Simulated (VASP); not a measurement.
# Re (P6_3/mmc) in VASP: a series of runs

Aim: see how the results for Re move with the level of theory and the settings. Levels: LDA, PBE. Tasks: relaxation of cell and atoms, single point.

Everything below comes from runs of VASP 6.6.1. Logs are shortened: lines on timing, memory, paths and dates and some standing lists are left out, and cuts for length are marked.

## Step 1: The cell of the first run

It takes space group P6_3/mmc (No. 194, hexagonal). Conventional cell: a = 2.797 Å, b = 2.797 Å, c = 4.517 Å, α = 90.00°, β = 90.00°, γ = 120.00°. Within 3.7 Å of Re (site symmetry -6m2) lie 12 Re at 2.78 to 2.80 Å.

## Step 2: Relaxation of cell and atoms, LDA (15.30 Å³/atom)

File INCAR:

```
SYSTEM = Re
PREC = Accurate
ENCUT = 560
EDIFF = 1E-7
ISMEAR = 1
SIGMA = 0.1
LREAL = .False.
LASPH = .True.
NELM = 120
ALGO = Normal
ISIF = 3
LWAVE = .False.
LCHARG = .False.
GGA = CA
IBRION = 2
NSW = 60
EDIFFG = -0.01
GGA_COMPAT = .False.
NELMIN = 4
```

File KPOINTS:

```
Automatic mesh
0
Gamma
  11 11 6
  0 0 0
```

File POSCAR:

```
Re
1.0
    2.7971304821      0.0000000000      0.0000000000
   -1.3985652410      2.4223860552      0.0000000000
    0.0000000000      0.0000000000      4.5168672541
Re
2
Direct
    0.6666666667      0.3333333333      0.7500000000
    0.3333333333      0.6666666667      0.2500000000
```

Potentials or basis: VASP PAW LDA potentials, release 64 (Re_sv_GW).

Launch:

```
cat potpaw_LDA.64/Re_sv_GW/POTCAR > POTCAR
mpirun -np 1 vasp_std > vasp.out
```

OUTCAR:

```text
SYSTEM = Re
   PREC = Accurate
   ENCUT = 560
   EDIFF = 1E-7
   ISMEAR = 1
   LREAL = .False.
   LASPH = .True.
   NELM = 120
   ISIF = 3
   GGA = CA
   IBRION = 2
   NSW = 60
   EDIFFG = -0.01
   NELMIN = 4

 ion  position               nearest neighbor table
   1  0.667  0.333  0.750-   2 2.78   2 2.78   2 2.78   2 2.78   2 2.78   2 2.78
   2  0.333  0.667  0.250-   1 2.78   1 2.78   1 2.78   1 2.78   1 2.78   1 2.78

  LATTYP: Found a hexagonal cell.
 ALAT       =     2.7971304821
 C/A-ratio  =     1.6148217908

  Lattice vectors:

 A1 = (   2.7971304821,   0.0000000000,   0.0000000000)
 A2 = (  -1.3985652410,   2.4223860552,   0.0000000000)
 A3 = (   0.0000000000,   0.0000000000,   4.5168672541)

Analysis of symmetry for initial positions (statically):
=====================================================================
 Subroutine PRICEL returns:
 Original cell was already a primitive cell.

 Routine SETGRP: Setting up the symmetry group for a
 hexagonal supercell.

 Subroutine GETGRP returns: Found 24 space group operations
 (whereof 12 operations were pure point group operations)
 out of a pool of 24 trial point group operations.

The static configuration has the point symmetry D_3d.
 The point group associated with its full space group is D_6h.

Analysis of symmetry for dynamics (positions and initial velocities):
=====================================================================
 Subroutine PRICEL returns:
 Original cell was already a primitive cell.

 Routine SETGRP: Setting up the symmetry group for a
 hexagonal supercell.

 Subroutine GETGRP returns: Found 24 space group operations
 (whereof 12 operations were pure point group operations)
 out of a pool of 24 trial point group operations.

The dynamic configuration has the point symmetry D_3d.
 The point group associated with its full space group is D_6h.

 Subroutine INISYM returns: Found 24 space group operations
 (whereof 12 operations are pure point group operations),
 and found     1 'primitive' translations

----------------------------------------------------------------------------------------

                                     Primitive cell

  volume of cell :      30.6051

  direct lattice vectors                    reciprocal lattice vectors
     2.797130482  0.000000000  0.000000000     0.357509243  0.206408057  0.000000000
    -1.398565241  2.422386055  0.000000000     0.000000000  0.412816115  0.000000000
     0.000000000  0.000000000  4.516867254     0.000000000  0.000000000  0.221392382

  length of vectors
     2.797130482  2.797130482  4.516867254     0.412816115  0.412816115  0.221392382

  position of ions in fractional coordinates (direct lattice)
     0.666666667  0.333333333  0.750000000
     0.333333333  0.666666667  0.250000000

  ion indices of the primitive-cell ions
   primitive index   ion index
                 1           1
                 2           2

----------------------------------------------------------------------------------------

 KPOINTS: Automatic mesh

Automatic generation of k-mesh.
 Grid dimensions read from file:
 generate k-points for:   11   11    6

 Generating k-lattice:

  Cartesian coordinates                     Fractional coordinates (reciprocal lattice)
     0.032500840  0.018764369  0.000000000     0.090909091 -0.000000000  0.000000000
     0.000000000  0.037528738  0.000000000     0.000000000  0.090909091  0.000000000
     0.000000000  0.000000000  0.036898730     0.000000000  0.000000000  0.166666667

  Length of vectors
     0.037528738  0.037528738  0.036898730

  Shift w.r.t. Gamma in fractional coordinates (k-lattice)
     0.000000000  0.000000000  0.000000000

 Subroutine IBZKPT returns following result:
 ===========================================

 Found     64 irreducible k-points:

 Following reciprocal coordinates:
            Coordinates               Weight
  0.000000  0.000000  0.000000      1.000000
  0.090909 -0.000000  0.000000      6.000000
  0.181818 -0.000000  0.000000      6.000000
  0.272727 -0.000000  0.000000      6.000000
  0.363636  0.000000  0.000000      6.000000
  0.454545  0.000000  0.000000      6.000000
[... 16 lines left out ...]
  0.090909  0.090909  0.166667     12.000000
  0.181818  0.090909  0.166667     24.000000
 [... further k-points ...]
   k-points           NKPTS =     64   k-points in BZ     NKDIM =     64   number of bands    NBANDS=     19
   number of dos      NEDOS =    301   number of ions     NIONS =      2
   total plane-waves  NPLWV =  20736
   dimension x,y,z NGX =    24 NGY =   24 NGZ =   36
   dimension x,y,z NGXF=    48 NGYF=   48 NGZF=   72
   ions per type =               2
   NGX,Y,Z   is equivalent  to a cutoff of  14.26, 14.26, 13.25 a.u.
   NGXF,Y,Z  is equivalent  to a cutoff of  28.53, 28.53, 26.50 a.u.
 SYSTEM =  Re
   PREC   = accura    normal or accurate (medium, high low for compatibility)
   ISTART =      0    job   : 0-new  1-cont  2-samecut
   ICHARG =      2    charge: 1-file 2-atom 10-const
   ISPIN  =      1    spin polarized calculation?
   LNONCOLLINEAR =      F non collinear calculations
   LSORBIT =      F    spin-orbit coupling
   LASPH  =      T    aspherical Exc in radial PAW
   ENCUT  =  560.0 eV  41.16 Ry    6.42 a.u.   5.40  5.40  8.72*2*pi/ulx,y,z
   NELM   =    120;   NELMIN=  4; NELMDL= -5     # of ELM steps
   EDIFF  = 0.1E-06   stopping-criterion for ELM
   LREAL  =      F    real-space projection
   EDIFFG = -.1E-01   stopping-criterion for IOM
   NSW    =     60    number of steps for IOM
   IBRION =      2    ionic relax: 0-MD 1-quasi-New 2-CG
   NFREE  =      1    steps in history (QN), initial steepest desc. (CG)
   ISIF   =      3    stress and relaxation
   ISYM   =      2    0-nonsym 1-usesym 2-fastsym
   POTIM  = 0.5000    time-step for ionic-motion
   TEBEG  =    0.0;   TEEND  =   0.0 temperature during run
   PSTRESS=    0.0 pullay stress
   NELECT =      30.0000    total number of electrons
   NUPDOWN=      -1.0000    fix difference up-down
   EMIN   =  10.00;   EMAX   =-10.00  energy-range for DOS
   EFERMI =   0.00;   METHOD = LEGACY
   ISMEAR =     1;   SIGMA  =   0.10  broadening in eV -4-tet -1-fermi 0-gaus
   EFERMI_NEDOS =   21; number of points for ismear=-14 and -15
   IALGO  =     38    algorithm
   IMIX   =      4    mixing-type and parameters
     AMIX     =   0.40;   BMIX     =  1.00
     AMIX_MAG =   1.60;   BMIX_MAG =  1.00
  volume/ion in A,a.u.               =      15.30       103.27
  Fermi-wavevector in a.u.,A,eV,Ry     =   1.626238  3.073144 35.982649  2.644650
  Thomas-Fermi vector in A             =   2.719230
   LORBIT       =      0    0 simple, 1 ext, 2 COOP (PROOUT), +10 PAW based schemes
   GGA     = CA    functional components
   LHFCALC =     F    Hartree Fock is set to
   AEXX    =    0.0000 exact exchange contribution
   IVDW    =     0    specifies the selected vdW correction
   LEPSILON=     F    determine dielectric tensor
   LRPA    =     F    only Hartree local field effects (RPA)
 conjugate gradient relaxation of ions
 non-spin polarized calculation
 Methfessel and Paxton  Order N= 1 SIGMA  =   0.10
  energy-cutoff  :      560.00
  volume of cell :       30.61
 maximum number of plane-waves:       966
 NGX is ok and might be reduce to    24

--------------------------------------- Ionic step        1  -------------------------------------------

 number of electron      30.0000002 magnetization

 Free energy of the ion-electron system (eV)
  ---------------------------------------------------
  ext. energy  EPLUGINS =         0.00000000
  ---------------------------------------------------
  free energy    TOTEN  =       -30.62102453 eV

  energy without entropy =      -30.62283026  energy(sigma->0) =      -30.62162644

------------------------ aborting loop because EDIFF is reached ----------------------------------------

  FORCE on cell =-STRESS in cart. coord.  units (eV):
  Direction    XX          YY          ZZ          XY          YZ          ZX
  --------------------------------------------------------------------------------------
  -------------------------------------------------------------------------------------
  Total       -4.3891487     -4.3891487     -4.5388088     -0.0000000      0.0000000      0.0000000
  in kB     -229.7721938   -229.7721938   -237.6069067     -0.0000000      0.0000000      0.0000000
  external PRESSURE =    -232.3837648 kB  Pullay stress =       0.0000000 kB
[... 129 lines left out ...]
  energy  without entropy=      -30.7701919072  energy(sigma->0) =      -30.76936726

--------------------------------------- Ionic step        5  -------------------------------------------

 number of electron      30.0000002 magnetization

 Free energy of the ion-electron system (eV)
  ---------------------------------------------------
  ext. energy  EPLUGINS =         0.00000000
  ---------------------------------------------------
  free energy    TOTEN  =       -30.76917294 eV

  energy without entropy =      -30.77034444  energy(sigma->0) =      -30.76956344

 E-fermi :  13.2648     XC(G=0): -14.5746

 val. band max:       13.1927503004   @ k =   0.1818  -0.0000   0.1667
 cond. band min:      13.2673944218   @ k =   0.3636   0.0000   0.3333
 fundamental gap:      0.0746441214
 Fermi energy:        13.2647797343

 k-point     1 :       0.0000    0.0000    0.0000
  band No.  band energies     occupation
      1     -66.2038      2.00000
      2     -66.0618      2.00000
      3     -28.9810      2.00000
      4     -27.8147      2.00000
      5     -27.8147      2.00000
      6     -27.6207      2.00000
[... 11 lines left out ...]
     18      14.0554     -0.00000
     19      16.6955      0.00000
[... 489 lines left out ...]
      3     -28.7242      2.00000
      4     -28.2248      2.00000
      5     -28.1664      2.00000
      6     -27.9430      2.00000
[... 11 lines left out ...]
     18      14.6601     -0.00000
     19      17.1390      0.00000

 [... further k-points ...]
[... 5 lines left out ...]
  --------------------------------------------------------------------------------------
  -------------------------------------------------------------------------------------
  Total       -0.0000630     -0.0000630      0.0067981     -0.0000000      0.0000000      0.0000000
  in kB       -0.0035181     -0.0035181      0.3798014     -0.0000000      0.0000000      0.0000000
  external PRESSURE =       0.1242551 kB  Pullay stress =       0.0000000 kB
[... 17 lines left out ...]
  FREE ENERGIE OF THE ION-ELECTRON SYSTEM (eV)
  ---------------------------------------------------
  free  energy   TOTEN  =       -30.7691729404 eV

  energy  without entropy=      -30.7703444427  energy(sigma->0) =      -30.76956344

 reached required accuracy - stopping structural energy minimisation
```

Wall time 2.1 min (1 thread of Intel Xeon Platinum 8259CL at 2.50GHz (Skylake/Cascade Lake), shared host); peak memory 0.18 GiB.

Results:

```
Free energy                           : -30.7692 eV
Relaxed volume                        : 14.34 Å³/atom
Relaxed cell                          : a = 2.738 Å, b = 2.738 Å, c = 4.418 Å, α = 90.00°, β = 90.00°, γ = 120.00°
Space group after relaxing (to 0.1 Å) : P6_3/mmc (No. 194)
Pressure after relaxing               : 0.0 GPa
Band gap on the k mesh                : zero (bands 15 and 16 overlap by 3.34 eV)
```

Final structure:
```
Re
1.0
     2.73780    0.00000    0.00000
    -1.36890    2.37101    0.00000
     0.00000    0.00000    4.41780
Re
2
Direct
  0.66667 0.33333 0.75000
  0.33333 0.66667 0.25000
```

Caveat: spin-orbit coupling is left out, which moves the levels of the heavy elements.

## Step 3: Single point, PBE

This run uses another cell than the first one, of 14.71 Å³/atom.

File INCAR:

```
SYSTEM = Re
PREC = Accurate
ENCUT = 600
EDIFF = 1E-6
ISMEAR = 0
SIGMA = 0.012
LREAL = .False.
LASPH = .True.
NELM = 120
ALGO = Normal
ISIF = 2
LWAVE = .False.
LCHARG = .False.
GGA = PE
NBANDS = 14
GGA_COMPAT = .False.
```

KPOINTS is that of step 2.

File POSCAR:

```
Re
1.0
    2.7608000000      0.0000000000      0.0000000000
   -1.3804000000      2.3909229348      0.0000000000
    0.0000000000      0.0000000000      4.4582000000
Re
2
Direct
    0.6666666667      0.3333333333      0.7500000000
    0.3333333333      0.6666666667      0.2500000000
```

Potentials or basis: VASP PAW PBE potentials, release 64 (Re).

Launch:

```
cat potpaw_PBE.64/Re/POTCAR > POTCAR
mpirun -np 1 vasp_std > vasp.out
```

Wall time 24 s (1 thread of Intel Xeon Platinum 8375C at 2.90GHz (Ice Lake), shared host); peak memory 0.17 GiB.

Results (log left out):

| Quantity | Value |
| --- | --- |
| Free energy | -24.8424 eV |
| Pressure | 5.5 GPa |
| Band gap on the k mesh | zero (bands 7 and 8 overlap by 3.05 eV) |

Stress tensor (GPa, compression positive):
```
5.87 0.00 0.00
0.00 5.87 0.00
0.00 0.00 4.89
```

Levels at points of the mesh, in eV from the Fermi level:
```
           k point  band 5  band 6  band 7  band 8  band 9  band 10
(0.00, 0.00, 0.00)   -1.62   -0.78   -0.78    0.15    0.15     0.58
(0.00, 0.00, 0.50)   -1.75   -1.75   -1.75   -1.75    2.51     2.51
```

Caveat: the cell stands under pressure; spin-orbit coupling is left out, which moves the levels of the heavy elements.

The gap in the log of VASP goes by the Fermi energy; the results here count the filled bands.